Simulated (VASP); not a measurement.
# Ti2Co: single point with PBEsol

The system is Ti2Co.

```
CELL_PARAMETERS angstrom
0.00000 3.36500 3.36500
3.36500 0.00000 3.36500
3.36500 3.36500 0.00000
ATOMIC_POSITIONS crystal
Ti 0.12500 0.12500 0.12500
Ti 0.62500 0.12500 0.12500
Ti 0.12500 0.12500 0.62500
Ti 0.12500 0.62500 0.12500
Co 0.50000 0.50000 0.50000
Co 0.75000 0.75000 0.75000
```

```json
{
  "Program": "VASP 6.6.1",
  "Task": "single point",
  "Functional": "PBEsol",
  "Potentials or basis": "VASP PAW PBE potentials, release 64 (Ti_sv, Co)",
  "Cutoff": "520 eV",
  "k mesh": "10 × 10 × 10",
  "Occupations": "gaussian, width 0.1 eV",
  "Spin": "collinear spin, antiferromagnetic start",
  "Starting moments": "[0.0, 0.0, 0.0, 0.0, 3.0, -3.0] μB",
  "Dipole correction": "no",
  "Further INCAR settings": "ALGO = Fast; EDIFF = 1e-07; NBANDS = 46"
}
```

```yaml
Pressure: 15.5 GPa
Band_gap_on_the_k_mesh: zero (filled and empty bands overlap)
Net_moment: 0.00 μB per cell
Valence_electrons_inside_the_program's_atomic_spheres: Ti 10.79; Co 8.13
```

Levels at points of the mesh, in eV from the Fermi level:
Spin up:
```
           k point  band 30  band 31  band 32  band 33  band 34  band 35  band 36  band 37
(0.00, 0.00, 0.00)    -0.98    -0.98     0.09     0.09     0.10     0.10     0.10     4.01
(0.50, 0.00, 0.00)    -0.47    -0.47    -0.34    -0.09    -0.09     1.14     1.14     1.17
(0.50, 0.50, 0.00)    -0.53    -0.30    -0.30     0.40     0.40     0.75     0.75     1.62
```
Spin down:
```csv
k point,band 30,band 31,band 32,band 33,band 34,band 35,band 36,band 37
"(0.00, 0.00, 0.00)",-0.98,-0.98,0.09,0.09,0.10,0.10,0.10,4.01
"(0.50, 0.00, 0.00)",-0.47,-0.47,-0.34,-0.09,-0.09,1.14,1.14,1.17
"(0.50, 0.50, 0.00)",-0.53,-0.30,-0.30,0.40,0.40,0.75,0.75,1.62
```

Run time: 24 min on 1 thread of Intel(R) Xeon(R) 6975P-C (Granite Rapids) (shared host), peak memory 0.4 GiB.

Caveat: the cell stands under pressure; the moments typed at the start vanished in this run; the PAW data sets were made with another functional, which shifts forces and pressure a little.
